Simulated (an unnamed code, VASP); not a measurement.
**Two plane-wave programs on GaP**

Contents of INCAR:

```
PREC     = Accurate       # precision mode
ENCUT    = 450            # plane-wave cutoff, eV
EDIFF    = 1E-7           # SCF threshold, eV
ISMEAR   = 0              # smearing method
SIGMA    = 0.02           # smearing width, eV
LREAL    = False          # projectors in reciprocal space
LASPH    = True           # aspherical terms in the spheres
NELM     = 120            # most SCF steps
ALGO     = Normal         # electronic algorithm
ISIF     = 2              # what is computed and relaxed
LWAVE    = False          # write WAVECAR
LCHARG   = False          # write CHGCAR
GGA      = PS             # functional
IBRION   = 2              # ionic algorithm
NSW      = 60             # ionic steps
EDIFFG   = -0.002         # ionic threshold
GGA_COMPAT= False        
NELMIN   = 4
```

The input KPOINTS:

```
Automatic mesh
0
Gamma
  8 8 8
```

The input POSCAR:

```
GaP
1.0
   -0.0169951553      2.7090277628      2.7260229181
    2.7090277628     -0.0169951553      2.7260229181
    2.6920326074      2.6920326074      0.0000000000
Ga P
1 1
Direct
    0.0000000000      0.0000000000      0.0000000000
    0.2500000000      0.2500000000      0.2500000000
```

Input for the unnamed code:

```yaml
crystal:
  lattice:
    - [-0.0169951553, 2.7090277628, 2.7260229181]
    - [2.7090277628, -0.0169951553, 2.7260229181]
    - [2.6920326074, 2.6920326074, 0.0]
  atoms:
    - { symbol: Ga, position: [0.0, 0.0, 0.0] }
    - { symbol: P, position: [0.25, 0.25, 0.25] }
basis:
  ecutwfc: 420
kpoints:
  mp_grid: { grid: [8, 8, 8] }
hamiltonian:
  xc: pbesol
  pseudopotentials: { kind: paw }
scf:
  occupations: { method: gaussian, width: 0.02 }
output:
  forces: true
  stress: true
  eigenvalues: true
relax:
  adjacent_minimum: "off"
  f_tol: 0.002
  max_steps: 40
```

Change from the starting cell: strained cell.

Alike in both runs: task relaxation of the atoms; functional PBEsol; k mesh 8 × 8 × 8; occupations gaussian, width 0.02 eV; no spin polarisation.

|  | VASP | unnamed code |
| --- | --- | --- |
| version | VASP 6.6.1 | unnamed code |
| potentials or method | VASP PAW PBE potentials, release 64 (Ga_d, P), cutoff 450 eV | scalar-relativistic, plane waves, PAW |
| valence electrons in the cell | 18 | 18 |

```tsv
	VASP	unnamed code	unnamed code less VASP
gap on the k mesh at the Fermi level, each at its own relaxed structure (eV)	1.41	1.41	-0.003
```

VASP's potentials were made for PBE, not for PBEsol. The unnamed code's warnings: stress scf threshold loose.

How long it took:

|  | unnamed code | VASP |
| --- | --- | --- |
| wall time | 6.6 s | not given |
| run on | 4 threads | 1 core |
| processor | Intel Xeon Platinum 8259CL (Skylake/Cascade Lake) | AMD EPYC 7R13 |
| launch command | `dft run input.yaml --threads 4 --pin off --max-ram 8192MiB --backend cpu --events-out ev --progress --plain --runs-dir out` | `mpirun -np 1 vasp_std > vasp.out` |

Each run was timed once on a shared host, so it is rough. The unnamed code's time covers its whole relaxation, of 4 steps. The unnamed code was a development build.
